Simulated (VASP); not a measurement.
# AgCl (I4mm) in VASP: further runs

AgCl is run at these levels: PBE; tasks: single point.

Everything below comes from runs of VASP 6.6.1. Logs are shortened: lines on timing, memory, paths and dates and some standing lists are left out, and cuts for length are marked.

### Step 1. The cell of the first run

Symmetry: I4mm, No. 107, tetragonal system. The conventional cell has a = 3.922 Å, b = 3.922 Å, c = 5.546 Å, α = 90.00°, β = 90.00°, γ = 90.00°. Ag (site symmetry 4mm) has 6 Cl at 2.32 to 3.22 Å within 3.3 Å. Cl (site symmetry 4mm) has 6 Ag at 2.32 to 3.22 Å within 3.3 Å.

### Step 2. Single point, PBE (atom 2 (Cl) moved by (-0.450, +0.000) A along x and y)

Contents of INCAR:

```
SYSTEM = AgCl
  ALGO = Normal
  EDIFF = 1E-6
  ENCUT = 500
  GGA = PE
  GGA_COMPAT = .False.
  ISIF = 2
  ISMEAR = 0
  LASPH = .True.
  LCHARG = .True.
  LELF = .True.
  LREAL = .False.
  LVHAR = .True.
  LWAVE = .False.
  NBANDS = 16
  NELM = 120
  PREC = Accurate
  SIGMA = 0.05
```

Contents of KPOINTS:

```
k-points
0
Gamma
  8 8 8
  0 0 0
```

Contents of POSCAR:

```
AgCl
1.0
    0.0000000000      2.7731500000      2.7731500000
    2.7731500000      0.0000000000      2.7731500000
    2.7731500000      2.7731500000      0.0000000000
Ag Cl
1 1
Direct
    0.5000000000      0.5000000000      0.5000000000
    0.0811351712     -0.0811351712     -0.0811351712
```

Potentials or basis: VASP PAW PBE potentials, release 64 (Ag, Cl).

On the command line:

```bash
$ cat potpaw_PBE.64/Ag/POTCAR potpaw_PBE.64/Cl/POTCAR > POTCAR
$ mpirun -np 1 vasp_std > vasp.out
```

OUTCAR:

```text
SYSTEM = AgCl
   EDIFF = 1E-6
   ENCUT = 500
   GGA = PE
   ISIF = 2
   ISMEAR = 0
   LASPH = .True.
   LREAL = .False.
   NELM = 120
   PREC = Accurate

 ion  position               nearest neighbor table
   1  0.500  0.500  0.500-   2 2.32   2 2.81   2 2.81   2 2.81   2 2.81
   2  0.081  0.919  0.919-   1 2.32   1 2.81   1 2.81   1 2.81   1 2.81

  LATTYP: Found a face centered cubic cell.
 ALAT       =     5.5463000000

  Lattice vectors:

 A1 = (   0.0000000000,   2.7731500000,   2.7731500000)
 A2 = (   2.7731500000,   0.0000000000,   2.7731500000)
 A3 = (   2.7731500000,   2.7731500000,   0.0000000000)

Analysis of symmetry for initial positions (statically):
=====================================================================
 Subroutine PRICEL returns:
 Original cell was already a primitive cell.

 Routine SETGRP: Setting up the symmetry group for a
 face centered cubic supercell.

 Subroutine GETGRP returns: Found  8 space group operations
 (whereof  8 operations were pure point group operations)
 out of a pool of 48 trial point group operations.

The static configuration has the point symmetry C_4v.

Analysis of symmetry for dynamics (positions and initial velocities):
=====================================================================
 Subroutine PRICEL returns:
 Original cell was already a primitive cell.

 Routine SETGRP: Setting up the symmetry group for a
 face centered cubic supercell.

 Subroutine GETGRP returns: Found  8 space group operations
 (whereof  8 operations were pure point group operations)
 out of a pool of 48 trial point group operations.

The dynamic configuration has the point symmetry C_4v.

 Subroutine INISYM returns: Found  8 space group operations
 (whereof  8 operations are pure point group operations),
 and found     1 'primitive' translations

----------------------------------------------------------------------------------------

                                     Primitive cell

  volume of cell :      42.6530

  direct lattice vectors                    reciprocal lattice vectors
     0.000000000  2.773150000  2.773150000    -0.180300380  0.180300380  0.180300380
     2.773150000  0.000000000  2.773150000     0.180300380 -0.180300380  0.180300380
     2.773150000  2.773150000  0.000000000     0.180300380  0.180300380 -0.180300380

  length of vectors
     3.921826340  3.921826340  3.921826340     0.312289420  0.312289420  0.312289420

  position of ions in fractional coordinates (direct lattice)
     0.500000000  0.500000000  0.500000000
     0.081135171  0.918864829  0.918864829

  ion indices of the primitive-cell ions
   primitive index   ion index
                 1           1
                 2           2

----------------------------------------------------------------------------------------

 KPOINTS: k-points

Automatic generation of k-mesh.
 Grid dimensions read from file:
 generate k-points for:    8    8    8

 Generating k-lattice:

  Cartesian coordinates                     Fractional coordinates (reciprocal lattice)
    -0.022537548  0.022537548  0.022537548     0.125000000  0.000000000  0.000000000
     0.022537548 -0.022537548  0.022537548     0.000000000  0.125000000  0.000000000
     0.022537548  0.022537548 -0.022537548     0.000000000  0.000000000  0.125000000

  Length of vectors
     0.039036177  0.039036177  0.039036177

  Shift w.r.t. Gamma in fractional coordinates (k-lattice)
     0.000000000  0.000000000  0.000000000

 Subroutine IBZKPT returns following result:
 ===========================================

 Found     59 irreducible k-points:

 Following reciprocal coordinates:
            Coordinates               Weight
  0.000000  0.000000  0.000000      1.000000
  0.125000  0.000000  0.000000      8.000000
  0.250000  0.000000  0.000000      8.000000
  0.375000  0.000000  0.000000      8.000000
  0.500000  0.000000  0.000000      4.000000
  0.125000  0.125000  0.000000      4.000000
[... 16 lines left out ...]
  0.000000  0.375000  0.250000      8.000000
  0.500000  0.250000  0.000000     16.000000
 [... further k-points ...]
   k-points           NKPTS =     59   k-points in BZ     NKDIM =     59   number of bands    NBANDS=     16
   number of dos      NEDOS =    301   number of ions     NIONS =      2
   total plane-waves  NPLWV =  27000
   dimension x,y,z NGX =    30 NGY =   30 NGZ =   30
   dimension x,y,z NGXF=    60 NGYF=   60 NGZF=   60
   ions per type =               1   1
   NGX,Y,Z   is equivalent  to a cutoff of  12.72, 12.72, 12.72 a.u.
   NGXF,Y,Z  is equivalent  to a cutoff of  25.43, 25.43, 25.43 a.u.
 SYSTEM =  AgCl
   PREC   = accura    normal or accurate (medium, high low for compatibility)
   ISTART =      0    job   : 0-new  1-cont  2-samecut
   ICHARG =      2    charge: 1-file 2-atom 10-const
   ISPIN  =      1    spin polarized calculation?
   LNONCOLLINEAR =      F non collinear calculations
   LSORBIT =      F    spin-orbit coupling
   LASPH  =      T    aspherical Exc in radial PAW
   ENCUT  =  500.0 eV  36.75 Ry    6.06 a.u.   7.15  7.15  7.15*2*pi/ulx,y,z
   NELM   =    120;   NELMIN=  2; NELMDL= -5     # of ELM steps
   EDIFF  = 0.1E-05   stopping-criterion for ELM
   LREAL  =      F    real-space projection
   EDIFFG = 0.1E-04   stopping-criterion for IOM
   NSW    =      0    number of steps for IOM
   IBRION =     -1    ionic relax: 0-MD 1-quasi-New 2-CG
   NFREE  =      0    steps in history (QN), initial steepest desc. (CG)
   ISIF   =      2    stress and relaxation
   ISYM   =      2    0-nonsym 1-usesym 2-fastsym
   POTIM  = 0.5000    time-step for ionic-motion
   TEBEG  =    0.0;   TEEND  =   0.0 temperature during run
   PSTRESS=    0.0 pullay stress
   NELECT =      18.0000    total number of electrons
   NUPDOWN=      -1.0000    fix difference up-down
   EMIN   =  10.00;   EMAX   =-10.00  energy-range for DOS
   EFERMI =   0.00;   METHOD = LEGACY
   ISMEAR =     0;   SIGMA  =   0.05  broadening in eV -4-tet -1-fermi 0-gaus
   EFERMI_NEDOS =   21; number of points for ismear=-14 and -15
   IALGO  =     38    algorithm
   IMIX   =      4    mixing-type and parameters
     AMIX     =   0.40;   BMIX     =  1.00
     AMIX_MAG =   1.60;   BMIX_MAG =  1.00
  volume/ion in A,a.u.               =      21.33       143.92
  Fermi-wavevector in a.u.,A,eV,Ry     =   1.227955  2.320498 20.515850  1.507872
  Thomas-Fermi vector in A             =   2.362898
   LORBIT       =      0    0 simple, 1 ext, 2 COOP (PROOUT), +10 PAW based schemes
   GGA     = PE    functional components
   LHFCALC =     F    Hartree Fock is set to
   AEXX    =    0.0000 exact exchange contribution
   IVDW    =     0    specifies the selected vdW correction
   LEPSILON=     F    determine dielectric tensor
   LRPA    =     F    only Hartree local field effects (RPA)
 non-spin polarized calculation
 Gauss-broadening in eV      SIGMA  =   0.05
  energy-cutoff  :      500.00
  volume of cell :       42.65
 maximum number of plane-waves:      1106
 NGX is ok and might be reduce to    30

 number of electron      18.0000005 magnetization

 Free energy of the ion-electron system (eV)
  ---------------------------------------------------
  ext. energy  EPLUGINS =         0.00000000
  ---------------------------------------------------
  free energy    TOTEN  =        -5.18392379 eV

  energy without entropy =       -5.18392379  energy(sigma->0) =       -5.18392379

 E-fermi :   3.9346     XC(G=0):  -9.9282

 val. band max:        3.6891313078   @ k =   0.5000   0.0000   0.0000
 cond. band min:       4.8428999724   @ k =   0.0000   0.0000   0.0000
 fundamental gap:      1.1537686646
 Fermi energy:         3.9345988089

 k-point     1 :       0.0000    0.0000    0.0000
  band No.  band energies     occupation
      1     -11.4610      2.00000
      2      -0.3192      2.00000
      3       0.4293      2.00000
      4       0.4293      2.00000
      5       1.3621      2.00000
      6       1.4073      2.00000
[... 8 lines left out ...]
     15      16.8488      0.00000
     16      17.4938      0.00000

 k-point     2 :       0.1250    0.0000    0.0000
  band No.  band energies     occupation
      1     -11.4048      2.00000
      2      -0.4932      2.00000
      3       0.3124      2.00000
      4       0.3167      2.00000
      5       1.3578      2.00000
      6       1.3687      2.00000
[... 8 lines left out ...]
     15      16.2633      0.00000
     16      16.9868      0.00000

 k-point     3 :       0.2500    0.0000    0.0000
  band No.  band energies     occupation
      1     -11.2641      2.00000
      2      -0.9024      2.00000
      3      -0.0871      2.00000
      4       0.0319      2.00000
      5       1.4125      2.00000
      6       1.4165      2.00000
[... 8 lines left out ...]
     15      16.3219      0.00000
     16      16.7255      0.00000

 k-point     4 :       0.3750    0.0000    0.0000
  band No.  band energies     occupation
      1     -11.1157      2.00000
      2      -1.3373      2.00000
      3      -0.4697      2.00000
      4      -0.2169      2.00000
      5       1.5361      2.00000
      6       1.5485      2.00000
[... 8 lines left out ...]
     15      17.1208      0.00000
     16      17.2443      0.00000
[... 324 lines left out ...]
 k-point    22 :       0.3750    0.2500    0.0000
  band No.  band energies     occupation
      1     -11.1233      2.00000
      2      -0.8232      2.00000
      3      -0.3841      2.00000
      4      -0.0162      2.00000
      5       1.4385      2.00000
      6       1.5470      2.00000
[... 8 lines left out ...]
     15      18.2304      0.00000
     16      19.4286      0.00000

 k-point    23 :       0.0000    0.3750    0.2500
  band No.  band energies     occupation
      1     -11.1187      2.00000
      2      -1.2160      2.00000
      3       0.1754      2.00000
      4       0.2966      2.00000
      5       1.2501      2.00000
      6       1.6019      2.00000
[... 8 lines left out ...]
     15      18.2786      0.00000
     16      19.6655      0.00000

 k-point    24 :       0.5000    0.2500    0.0000
  band No.  band energies     occupation
      1     -11.0368      2.00000
      2      -1.0043      2.00000
      3      -0.5326      2.00000
      4      -0.1718      2.00000
      5       1.4392      2.00000
      6       1.6609      2.00000
[... 8 lines left out ...]
     15      18.2089      0.00000
     16      19.0560      0.00000

 [... further k-points ...]

------------------------ aborting loop because EDIFF is reached ----------------------------------------

  FORCE on cell =-STRESS in cart. coord.  units (eV):
  Direction    XX          YY          ZZ          XY          YZ          ZX
  --------------------------------------------------------------------------------------
  -------------------------------------------------------------------------------------
  Total        3.6710721      0.4287068      0.4287068      0.0000000      0.0000000      0.0000000
  in kB      137.8965560     16.1035219     16.1035219      0.0000000      0.0000000      0.0000000
  external PRESSURE =      56.7012000 kB  Pullay stress =       0.0000000 kB

 VOLUME and BASIS-vectors are now :
 -----------------------------------------------------------------------------
  energy-cutoff  :      500.00
  volume of cell :       42.65
      direct lattice vectors                 reciprocal lattice vectors
     0.000000000  2.773150000  2.773150000    -0.180300380  0.180300380  0.180300380
     2.773150000  0.000000000  2.773150000     0.180300380 -0.180300380  0.180300380
     2.773150000  2.773150000  0.000000000     0.180300380  0.180300380 -0.180300380

 POSITION                                       TOTAL-FORCE (eV/Angst)
 -----------------------------------------------------------------------------------
      2.77315      2.77315      2.77315        -1.408712      0.000000      0.000000
      5.09630      2.77315      2.77315         1.408712      0.000000      0.000000
 -----------------------------------------------------------------------------------
    total drift:                               -0.000391      0.000000      0.000000

  FREE ENERGIE OF THE ION-ELECTRON SYSTEM (eV)
  ---------------------------------------------------
  free  energy   TOTEN  =        -5.1839237872 eV

  energy  without entropy=       -5.1839237872  energy(sigma->0) =       -5.18392379
```

It took 28 s on 1 thread of Intel Xeon Platinum 8488C (Sapphire Rapids), shared host; peak memory 0.19 GiB.

What came out:

| Quantity | Value |
| --- | --- |
| Free energy | -5.1839 eV |
| Pressure | 5.7 GPa |
| Largest force | 1.409 eV/Å |
| Band gap on the k mesh | 1.15 eV (least direct gap 1.80 eV) |

Forces in eV/Å, atoms in the order of the input:
```
Ag  -1.409  0.000  0.000
Cl   1.409  0.000  0.000
```

Levels at points of the mesh, in eV from the valence-band top:
```tsv
k point	band 6	band 7	band 8	band 9	band 10	band 11	band 12	band 13
(0.00, 0.00, 0.00)	-2.28	-1.26	-1.26	-0.65	1.15	10.30	10.30	10.40
(0.50, 0.00, 0.00)	-2.07	-1.69	-0.10	0.00	4.62	6.53	7.94	8.46
(0.50, 0.50, 0.00)	-1.88	-1.81	-1.62	-1.32	2.68	7.44	8.77	12.26
(0.00, 0.50, 0.50)	-2.08	-1.95	-1.95	-1.91	2.71	8.13	9.36	11.73
```

Caveat: the cell differs from its parent crystal (atom 2 (Cl) moved by (-0.450, +0.000) A along x and y); the stress differs along the axes, from 2 to 14 GPa; forces of over 1 eV/Å act on the atoms, so gaps and moduli don't describe the material at rest.

[end of part 1 of 2]
